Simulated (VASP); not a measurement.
A run of VASP 6.6.1 is set up as follows.

The input INCAR:

```
SYSTEM = W
  ALGO = Normal
  EDIFF = 1E-6
  ENCUT = 500
  GGA = PE
  GGA_COMPAT = .False.
  ISIF = 2
  ISMEAR = 0
  LASPH = .True.
  LCHARG = .False.
  LREAL = .False.
  LWAVE = .False.
  NBANDS = 13
  NELM = 120
  PREC = Accurate
  SIGMA = 0.1
```

File KPOINTS:

```
k-points
0
Gamma
  18 18 18
  0 0 0
```

POSCAR

```
W
1.0
   -1.6381659367      1.6381659367      1.6381659367
    1.6381659367     -1.6381659367      1.6381659367
    1.6381659367      1.6381659367     -1.6381659367
W
1
Direct
    0.0000000000      0.0000000000      0.0000000000
```

Potentials or basis: VASP PAW PBE potentials, release 64 (W_sv).

The run is started by

```sh
$ cat potpaw_PBE.64/W_sv/POTCAR > POTCAR
$ mpirun -np 1 vasp_std > vasp.out
```

Question: What does it give for the pressure?

Answer: -21.5 GPa.

Question: Predict the band gap on the k mesh.

Answer: Zero (bands 7 and 8 overlap by 5.52 eV).

Caveat: the cell stands under tension; spin-orbit coupling is left out, which moves the levels of the heavy elements.

Timing: the PBE single point behind this took 25 s of wall time on one MPI rank of Intel Xeon (Emerald Rapids). The host was shared with other jobs.
